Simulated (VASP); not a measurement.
# MnSn3 (Fm-3m) in VASP: further runs

The runs below take MnSn3 through single point, with PBE.

All numbers are computed with VASP 6.6.1; they aren't measurements. Logs are shortened: lines on timing, memory, paths and dates and some standing lists are left out, and cuts for length are marked.

## Step 1: The cell of the first run

It takes space group Fm-3m (No. 225, cubic). The conventional cell has a = 7.753 Å, b = 7.753 Å, c = 7.753 Å, α = 90.00°, β = 90.00°, γ = 90.00°. Sn (site symmetry -43m) has 10 Sn at 3.36 to 3.88 Å and 4 Mn at 3.36 Å within 4.4 Å. Sn (site symmetry m-3m) has 8 Sn at 3.36 Å and 6 Mn at 3.88 Å within 4.4 Å. Within 4.4 Å of Mn (site symmetry m-3m) lie 14 Sn at 3.36 to 3.88 Å.

## Step 2: Single point, PBE

File INCAR:

```
SYSTEM = MnSn3
PREC = Accurate
ENCUT = 520
EDIFF = 1E-7
ISMEAR = 0
SIGMA = 0.1
LREAL = .FALSE.
LASPH = .TRUE.
NELM = 100
ALGO = Fast
ISIF = 2
LWAVE = .FALSE.
LCHARG = .TRUE.
GGA = PE
LELF = .TRUE.
LVHAR = .TRUE.
NBANDS = 36
```

File KPOINTS:

```
regular mesh
0
G
  10 10 10
  0 0 0
```

File POSCAR:

```
MnSn3
1.0
    0.0000000000      3.8765239294      3.8765239294
    3.8765239294      0.0000000000      3.8765239294
    3.8765239294      3.8765239294      0.0000000000
Sn Mn
3 1
Direct
    0.2500000000      0.2500000000      0.2500000000
    0.7500000000      0.7500000000      0.7500000000
    0.5000000000      0.5000000000      0.5000000000
    0.0000000000      0.0000000000      0.0000000000
```

Potentials or basis: VASP PAW PBE potentials, release 64 (Sn_d, Mn_pv).

Command:

```console
cat potpaw_PBE.64/Sn_d/POTCAR potpaw_PBE.64/Mn_pv/POTCAR > POTCAR
mpirun -np 1 vasp_std > vasp.out
```

OUTCAR:

```text
SYSTEM = MnSn3
   PREC = Accurate
   ENCUT = 520
   EDIFF = 1E-7
   ISMEAR = 0
   LREAL = .FALSE.
   LASPH = .TRUE.
   NELM = 100
   ISIF = 2
   GGA = PE

 ion  position               nearest neighbor table
   1  0.250  0.250  0.250-   3 3.36   4 3.36   4 3.36   4 3.36   4 3.36   3 3.36   3 3.36   3 3.36

   2  0.750  0.750  0.750-   3 3.36   4 3.36   3 3.36   3 3.36   3 3.36   4 3.36   4 3.36   4 3.36

   3  0.500  0.500  0.500-   1 3.36   2 3.36   1 3.36   1 3.36   1 3.36   2 3.36   2 3.36   2 3.36

   4  0.000  0.000  0.000-   1 3.36   2 3.36   2 3.36   2 3.36   2 3.36   1 3.36   1 3.36   1 3.36

  LATTYP: Found a face centered cubic cell.
 ALAT       =     7.7530478588

  Lattice vectors:

 A1 = (   0.0000000000,   3.8765239294,   3.8765239294)
 A2 = (   3.8765239294,   0.0000000000,   3.8765239294)
 A3 = (   3.8765239294,   3.8765239294,   0.0000000000)

Analysis of symmetry for initial positions (statically):
=====================================================================
 Subroutine PRICEL returns:
 Original cell was already a primitive cell.

 Routine SETGRP: Setting up the symmetry group for a
 face centered cubic supercell.

 Subroutine GETGRP returns: Found 48 space group operations
 (whereof 48 operations were pure point group operations)
 out of a pool of 48 trial point group operations.

The static configuration has the point symmetry O_h .

Analysis of symmetry for dynamics (positions and initial velocities):
=====================================================================
 Subroutine PRICEL returns:
 Original cell was already a primitive cell.

 Routine SETGRP: Setting up the symmetry group for a
 face centered cubic supercell.

 Subroutine GETGRP returns: Found 48 space group operations
 (whereof 48 operations were pure point group operations)
 out of a pool of 48 trial point group operations.

The dynamic configuration has the point symmetry O_h .

 Subroutine INISYM returns: Found 48 space group operations
 (whereof 48 operations are pure point group operations),
 and found     1 'primitive' translations

----------------------------------------------------------------------------------------

                                     Primitive cell

  volume of cell :     116.5084

  direct lattice vectors                    reciprocal lattice vectors
     0.000000000  3.876523929  3.876523929    -0.128981533  0.128981533  0.128981533
     3.876523929  0.000000000  3.876523929     0.128981533 -0.128981533  0.128981533
     3.876523929  3.876523929  0.000000000     0.128981533  0.128981533 -0.128981533

  length of vectors
     5.482232716  5.482232716  5.482232716     0.223402569  0.223402569  0.223402569

  position of ions in fractional coordinates (direct lattice)
     0.250000000  0.250000000  0.250000000
     0.750000000  0.750000000  0.750000000
     0.500000000  0.500000000  0.500000000
     0.000000000  0.000000000  0.000000000

  ion indices of the primitive-cell ions
   primitive index   ion index
                 1           1
                 2           2
                 3           3
                 4           4

----------------------------------------------------------------------------------------

 KPOINTS: regular mesh

Automatic generation of k-mesh.
 Grid dimensions read from file:
 generate k-points for:   10   10   10

 Generating k-lattice:

  Cartesian coordinates                     Fractional coordinates (reciprocal lattice)
    -0.012898153  0.012898153  0.012898153     0.100000000  0.000000000  0.000000000
     0.012898153 -0.012898153  0.012898153     0.000000000  0.100000000  0.000000000
     0.012898153  0.012898153 -0.012898153     0.000000000  0.000000000  0.100000000

  Length of vectors
     0.022340257  0.022340257  0.022340257

  Shift w.r.t. Gamma in fractional coordinates (k-lattice)
     0.000000000  0.000000000  0.000000000

 Subroutine IBZKPT returns following result:
 ===========================================

 Found     47 irreducible k-points:

 Following reciprocal coordinates:
            Coordinates               Weight
  0.000000  0.000000  0.000000      1.000000
  0.100000  0.000000  0.000000      8.000000
  0.200000  0.000000  0.000000      8.000000
  0.300000  0.000000  0.000000      8.000000
  0.400000  0.000000  0.000000      8.000000
  0.500000  0.000000  0.000000      4.000000
[... 16 lines left out ...]
  0.300000  0.300000  0.000000      6.000000
  0.400000  0.300000  0.000000     24.000000
 [... further k-points ...]
   k-points           NKPTS =     47   k-points in BZ     NKDIM =     47   number of bands    NBANDS=     36
   number of dos      NEDOS =    301   number of ions     NIONS =      4
   total plane-waves  NPLWV =  74088
   dimension x,y,z NGX =    42 NGY =   42 NGZ =   42
   dimension x,y,z NGXF=    84 NGYF=   84 NGZF=   84
   ions per type =               3   1
   NGX,Y,Z   is equivalent  to a cutoff of  12.74, 12.74, 12.74 a.u.
   NGXF,Y,Z  is equivalent  to a cutoff of  25.47, 25.47, 25.47 a.u.
 SYSTEM =  MnSn3
   PREC   = accura    normal or accurate (medium, high low for compatibility)
   ISTART =      0    job   : 0-new  1-cont  2-samecut
   ICHARG =      2    charge: 1-file 2-atom 10-const
   ISPIN  =      1    spin polarized calculation?
   LNONCOLLINEAR =      F non collinear calculations
   LSORBIT =      F    spin-orbit coupling
   LASPH  =      T    aspherical Exc in radial PAW
   ENCUT  =  520.0 eV  38.22 Ry    6.18 a.u.  10.19 10.19 10.19*2*pi/ulx,y,z
   NELM   =    100;   NELMIN=  2; NELMDL= -5     # of ELM steps
   EDIFF  = 0.1E-06   stopping-criterion for ELM
   LREAL  =      F    real-space projection
   EDIFFG = 0.1E-05   stopping-criterion for IOM
   NSW    =      0    number of steps for IOM
   IBRION =     -1    ionic relax: 0-MD 1-quasi-New 2-CG
   NFREE  =      0    steps in history (QN), initial steepest desc. (CG)
   ISIF   =      2    stress and relaxation
   ISYM   =      2    0-nonsym 1-usesym 2-fastsym
   POTIM  = 0.5000    time-step for ionic-motion
   TEBEG  =    0.0;   TEEND  =   0.0 temperature during run
   PSTRESS=    0.0 pullay stress
   NELECT =      55.0000    total number of electrons
   NUPDOWN=      -1.0000    fix difference up-down
   EMIN   =  10.00;   EMAX   =-10.00  energy-range for DOS
   EFERMI =   0.00;   METHOD = LEGACY
   ISMEAR =     0;   SIGMA  =   0.10  broadening in eV -4-tet -1-fermi 0-gaus
   EFERMI_NEDOS =   21; number of points for ismear=-14 and -15
   IALGO  =     68    algorithm
   IMIX   =      4    mixing-type and parameters
     AMIX     =   0.40;   BMIX     =  1.00
     AMIX_MAG =   1.60;   BMIX_MAG =  1.00
  volume/ion in A,a.u.               =      29.13       196.56
  Fermi-wavevector in a.u.,A,eV,Ry     =   1.274706  2.408844 22.107761  1.624875
  Thomas-Fermi vector in A             =   2.407459
   LORBIT       =      0    0 simple, 1 ext, 2 COOP (PROOUT), +10 PAW based schemes
   GGA     = PE    functional components
   LHFCALC =     F    Hartree Fock is set to
   AEXX    =    0.0000 exact exchange contribution
   IVDW    =     0    specifies the selected vdW correction
   LEPSILON=     F    determine dielectric tensor
   LRPA    =     F    only Hartree local field effects (RPA)
 non-spin polarized calculation
 RMM-DIIS sequential band-by-band and
 Gauss-broadening in eV      SIGMA  =   0.10
  energy-cutoff  :      520.00
  volume of cell :      116.51
 maximum number of plane-waves:      3170
 NGX is ok and might be reduce to    42
   NGX = 21   NGY = 21   NGZ = 21

 number of electron      55.0000002 magnetization

 Free energy of the ion-electron system (eV)
  ---------------------------------------------------
  ext. energy  EPLUGINS =         0.00000000
  ---------------------------------------------------
  free energy    TOTEN  =       -16.55287709 eV

  energy without entropy =      -16.48482128  energy(sigma->0) =      -16.51884919

 E-fermi :   5.7495     XC(G=0):  -9.7850

 val. band max:        5.7492760535   @ k =   0.5000   0.3000   0.1000
 cond. band min:       5.7528183380   @ k =  -0.4000   0.3000   0.1000
 fundamental gap:      0.0035422845
 Fermi energy:         5.7495156100

 k-point     1 :       0.0000    0.0000    0.0000
  band No.  band energies     occupation
      1     -41.6423      2.00000
      2     -41.6423      2.00000
      3     -41.6423      2.00000
      4     -15.7060      2.00000
      5     -15.7060      2.00000
      6     -15.7060      2.00000
[... 28 lines left out ...]
     35       7.4948      0.00000
     36       8.3805      0.00000

 k-point     2 :       0.1000    0.0000    0.0000
  band No.  band energies     occupation
      1     -41.6423      2.00000
      2     -41.6423      2.00000
      3     -41.6423      2.00000
      4     -15.7067      2.00000
      5     -15.7067      2.00000
      6     -15.7059      2.00000
[... 28 lines left out ...]
     35       7.5828      0.00000
     36       9.1523      0.00000

 k-point     3 :       0.2000    0.0000    0.0000
  band No.  band energies     occupation
      1     -41.6423      2.00000
      2     -41.6423      2.00000
      3     -41.6423      2.00000
      4     -15.7085      2.00000
      5     -15.7085      2.00000
      6     -15.7052      2.00000
[... 28 lines left out ...]
     35       8.1449      0.00000
     36      10.4542      0.00000

 k-point     4 :       0.3000    0.0000    0.0000
  band No.  band energies     occupation
      1     -41.6423      2.00000
      2     -41.6423      2.00000
      3     -41.6423      2.00000
      4     -15.7108      2.00000
      5     -15.7108      2.00000
      6     -15.7039      2.00000
[... 28 lines left out ...]
     35       9.3491      0.00000
     36      11.0603      0.00000

 k-point     5 :       0.4000    0.0000    0.0000
  band No.  band energies     occupation
      1     -41.6423      2.00000
      2     -41.6423      2.00000
      3     -41.6423      2.00000
      4     -15.7126      2.00000
      5     -15.7126      2.00000
      6     -15.7025      2.00000
[... 655 lines left out ...]
 k-point    22 :      -0.2000    0.2000    0.0000
  band No.  band energies     occupation
      1     -41.6423      2.00000
      2     -41.6423      2.00000
      3     -41.6423      2.00000
      4     -15.7109      2.00000
      5     -15.7107      2.00000
      6     -15.7047      2.00000
[... 28 lines left out ...]
     35      10.1752      0.00000
     36      10.3907      0.00000

 k-point    23 :       0.3000    0.3000    0.0000
  band No.  band energies     occupation
      1     -41.6423      2.00000
      2     -41.6423      2.00000
      3     -41.6423      2.00000
      4     -15.7137      2.00000
      5     -15.7137      2.00000
      6     -15.6992      2.00000
[... 28 lines left out ...]
     35      10.1312      0.00000
     36      10.7179      0.00000

 k-point    24 :       0.4000    0.3000    0.0000
  band No.  band energies     occupation
      1     -41.6423      2.00000
      2     -41.6423      2.00000
      3     -41.6423      2.00000
      4     -15.7149      2.00000
      5     -15.7143      2.00000
      6     -15.6987      2.00000
[... 28 lines left out ...]
     35      10.4107      0.00000
     36      10.7274      0.00000

 [... further k-points ...]
[... 5 lines left out ...]
  --------------------------------------------------------------------------------------
  -------------------------------------------------------------------------------------
  Total       -7.4688903     -7.4688903     -7.4688903      0.0000000     -0.0000000     -0.0000000
  in kB     -102.7091790   -102.7091790   -102.7091790      0.0000000     -0.0000000     -0.0000000
  external PRESSURE =    -102.7091790 kB  Pullay stress =       0.0000000 kB

 VOLUME and BASIS-vectors are now :
 -----------------------------------------------------------------------------
  energy-cutoff  :      520.00
  volume of cell :      116.51
      direct lattice vectors                 reciprocal lattice vectors
     0.000000000  3.876523929  3.876523929    -0.128981533  0.128981533  0.128981533
     3.876523929  0.000000000  3.876523929     0.128981533 -0.128981533  0.128981533
     3.876523929  3.876523929  0.000000000     0.128981533  0.128981533 -0.128981533

 POSITION                                       TOTAL-FORCE (eV/Angst)
 -----------------------------------------------------------------------------------
      1.93826      1.93826      1.93826        -0.000000     -0.000000     -0.000000
      5.81479      5.81479      5.81479         0.000000      0.000000      0.000000
      3.87652      3.87652      3.87652         0.000000     -0.000000     -0.000000
      0.00000      0.00000      0.00000         0.000000     -0.000000     -0.000000
 -----------------------------------------------------------------------------------
    total drift:                               -0.000000     -0.000000      0.000000

  FREE ENERGIE OF THE ION-ELECTRON SYSTEM (eV)
  ---------------------------------------------------
  free  energy   TOTEN  =       -16.5528770875 eV

  energy  without entropy=      -16.4848212837  energy(sigma->0) =      -16.51884919
```

Run time: 6.4 min. Hardware: 1 thread of AMD EPYC 9R14 (Zen 4), shared host; peak memory 0.32 GiB.

Results:

* Free energy: -16.5529 eV
* Pressure: -10.3 GPa
* Band gap on the k mesh: zero (an odd number of electrons rules out a gap without spin polarisation)

Levels at points of the mesh, in eV from the Fermi level:
```
           k point  band 25  band 26  band 27  band 28  band 29  band 30  band 31  band 32
(0.00, 0.00, 0.00)    -0.53    -0.53    -0.53    -0.19    -0.19     1.12     1.12     1.12
(0.50, 0.00, 0.00)    -0.47    -0.47    -0.22    -0.22     0.32     0.56     0.56     2.17
(0.50, 0.50, 0.00)    -0.27    -0.27    -0.10     0.02     0.24     2.57     3.23     3.23
```

Caveat: the cell stands under tension; spin-orbit coupling is left out, which moves the levels of the heavy elements; the run has no spin polarisation.

## Step 3: Single point, PBE, collinear spin, ferromagnetic start

This run uses another cell than the first one, of 19.55 Å³/atom.

File INCAR:

```
PREC = Accurate
ENCUT = 520
EDIFF = 1E-6
ISMEAR = 0
SIGMA = 0.1
LREAL = False
LASPH = True
NELM = 150
ALGO = Fast
ISIF = 2
LWAVE = False
LCHARG = False
ISPIN = 2
MAGMOM = 0 0 0 4
LORBIT = 11
LMAXMIX = 4
GGA = PE
NBANDS = 40
```

File KPOINTS:

```
Automatic mesh
0
Gamma
  6 6 6
```

File POSCAR:

```
MnSn3
1.0
    0.0000000000      3.3941074405      3.3941074405
    3.3941074405      0.0000000000      3.3941074405
    3.3941074405      3.3941074405      0.0000000000
Sn Mn
3 1
Direct
    0.2500000000      0.2500000000      0.2500000000
    0.7500000000      0.7500000000      0.7500000000
    0.5000000000      0.5000000000      0.5000000000
    0.0000000000      0.0000000000      0.0000000000
```

Potentials or basis: VASP PAW PBE potentials, release 64 (Sn_d, Mn_pv).

Command:

```console
cat potpaw_PBE.64/Sn_d/POTCAR potpaw_PBE.64/Mn_pv/POTCAR > POTCAR
mpirun -np 1 vasp_std > vasp.out
```

It took 2.5 min on 1 thread of AMD EPYC 9R14 (Zen 4), shared host; peak memory 0.25 GiB.

Results (log left out):

```yaml
Free_energy: -18.2189 eV
Pressure: 18.7 GPa
Net_moment: 3.10 μB per cell
Site_moments: Sn -0.09, -0.03 (each value once); Mn +3.23 μB
Valence_electrons_inside_the_program's_atomic_spheres: Sn 12.41, 12.43 (each value once); Mn 11.54
```

Levels at points of the mesh, in eV from the Fermi level:
Spin up:
```csv
k point,band 25,band 26,band 27,band 28,band 29,band 30,band 31,band 32,band 33,band 34
"(0.00, 0.00, 0.00)",-2.51,-2.26,-1.34,-1.34,-1.34,0.45,0.45,0.45,1.42,1.42
"(0.50, 0.00, 0.00)",-2.37,-2.37,-1.48,-1.48,-0.70,-0.70,-0.22,3.80,4.33,5.30
"(0.50, 0.50, 0.00)",-2.42,-2.30,-2.30,-1.91,-1.14,4.39,4.39,4.65,5.09,5.09
```
Spin down:
| k point | band 22 | band 23 | band 24 | band 25 | band 26 | band 27 | band 28 | band 29 | band 30 | band 31 |
| --- | --- | --- | --- | --- | --- | --- | --- | --- | --- | --- |
| (0.00, 0.00, 0.00) | -2.87 | -2.87 | -2.21 | -1.37 | -1.37 | -1.37 | 0.37 | 0.37 | 1.65 | 1.65 |
| (0.50, 0.00, 0.00) | -3.61 | -3.61 | -1.73 | -1.45 | -1.45 | 0.12 | 0.12 | 1.70 | 1.91 | 1.91 |
| (0.50, 0.50, 0.00) | -5.18 | -5.18 | -2.79 | -0.02 | -0.02 | 0.68 | 1.27 | 1.46 | 4.63 | 4.64 |

Caveat: the cell stands under pressure; spin-orbit coupling is left out, which moves the levels of the heavy elements.

## Step 4: Single point, PBE, collinear spin, ferromagnetic start

This run uses another cell than the first one, of 24.68 Å³/atom.

File INCAR:

```
PREC = Accurate
ENCUT = 520
EDIFF = 1E-6
ISMEAR = 0
SIGMA = 0.1
LREAL = F
LASPH = T
NELM = 150
ALGO = Normal
ISIF = 2
LWAVE = F
LCHARG = F
ISPIN = 2
MAGMOM = 0 0 0 5
LORBIT = 11
LMAXMIX = 4
GGA = PE
NBANDS = 40
```

File KPOINTS:

```
Automatic mesh
0
Gamma
  10 10 10
```

File POSCAR:

```
MnSn3
1.0
    0.0000000000      3.6684432068      3.6684432068
    3.6684432068      0.0000000000      3.6684432068
    3.6684432068      3.6684432068      0.0000000000
Sn Mn
3 1
Direct
    0.2500000000      0.2500000000      0.2500000000
    0.7500000000      0.7500000000      0.7500000000
    0.5000000000      0.5000000000      0.5000000000
    0.0000000000      0.0000000000      0.0000000000
```

Command:

```console
cat potpaw_PBE.64/Sn_d/POTCAR potpaw_PBE.64/Mn_pv/POTCAR > POTCAR
mpirun -np 1 vasp_std > vasp.out
```

Wall time 12 min (1 thread of Intel Xeon 8259CL, shared host); peak memory 0.43 GiB.

The run converged. Its results:

| Property | Result |
| --- | --- |
| Free energy | -19.1696 eV |
| Pressure | -0.1 GPa |
| Net moment | 3.97 μB per cell |
| Site moments | Sn -0.07, -0.00 (each value once); Mn +3.96 μB |
| Valence electrons inside the program's atomic spheres | Sn 12.19, 12.20 (each value once); Mn 11.32 |

Levels at points of the mesh, in eV from the Fermi level:
Spin up:
```
           k point  band 25  band 26  band 27  band 28  band 29  band 30  band 31  band 32  band 33  band 34
(0.00, 0.00, 0.00)    -2.98    -2.98    -1.01    -1.01    -1.01    -0.21    -0.21    -0.21     1.18     1.18
(0.50, 0.00, 0.00)    -2.92    -2.92    -1.31    -1.27    -1.27    -1.16    -1.16     2.50     3.05     4.32
(0.50, 0.50, 0.00)    -2.93    -2.90    -2.90    -2.67    -2.24     3.17     3.37     3.37     4.15     4.15
```
Spin down:
```csv
k point,band 24,band 25,band 26,band 27,band 28,band 29
"(0.00, 0.00, 0.00)",-2.16,-1.00,-1.00,-1.00,0.51,0.51
"(0.50, 0.00, 0.00)",-1.75,-1.11,-1.11,0.33,0.33,1.26
"(0.50, 0.50, 0.00)",-2.62,0.20,0.20,0.74,1.02,1.19
```

Caveat: spin-orbit coupling is left out, which moves the levels of the heavy elements.

## Step 5: The runs side by side

```tsv
spin	cell	k mesh	gap on the mesh (eV)	pressure (GPa)	moment (μB)
off	a = 5.482 Å, angles 60.0°, 4 atoms	10 × 10 × 10	none	-10.3	-
collinear, ferromagnetic start	a = 4.800 Å, angles 60.0°, 4 atoms	6 × 6 × 6	none	18.7	3.10
collinear, ferromagnetic start	a = 5.188 Å, angles 60.0°, 4 atoms	10 × 10 × 10	none	-0.1	3.97
```

Alike in all rows: task single point; level PBE; potentials or basis VASP PAW PBE potentials, release 64 (Sn_d, Mn_pv); cutoff (eV) 520; smearing gaussian 0.1 eV.

Caveats: spin-orbit coupling is left out, which moves the levels of the heavy elements; the cell stands under tension (at least some runs); the cell stands under pressure (at least some runs).

Total energies depend on the potentials used, so only differences within one code and one set of settings carry meaning.

The gap in the log of VASP goes by the Fermi energy; the results here count the filled bands.